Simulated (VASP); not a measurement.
Runs of VASP 6.6.1 on V. The structure is that of space group Fm-3m (No. 225), or close to it. The cells are those of the table. This isn't the form of V at room conditions, which is bcc.

```csv
cell,gap on the mesh (eV),pressure (GPa),moment (μB)
"a = 2.721 Å, angles 60.0°, 1 atom",none,-3.9,0.00
"a = 2.699 Å, angles 60.0°, 1 atom",none,0.2,0.00
"a = 2.676 Å, angles 60.0°, 1 atom",none,(a),0.00
"a = 2.743 Å, angles 60.0°, 1 atom",none,-7.6,0.00
```

Alike in all rows: task electric field gradients; level PBE; potentials or basis VASP PAW PBE potentials, release 64 (V_sv); spin collinear, ferromagnetic start; k mesh 19 × 19 × 19; cutoff (eV) 520; smearing fermi-dirac 0.05 eV.

Task: Fill in the values left out.

Result: (a) 5.0.

Caveats: the moments typed at the start vanished in this run; the cell stands under tension (at least some runs); the cell stands under pressure (at least some runs).

A gap of «none» marks levels without a gap at the run's occupations.

Run times: 4 timed runs behind this took 68 to 76 s of wall time each, on one MPI rank of Intel Xeon Platinum 8259CL (Skylake/Cascade Lake). Launch command: `mpirun -np 1 vasp_std > vasp.out`. The hosts were shared with other jobs, which can slow a run.
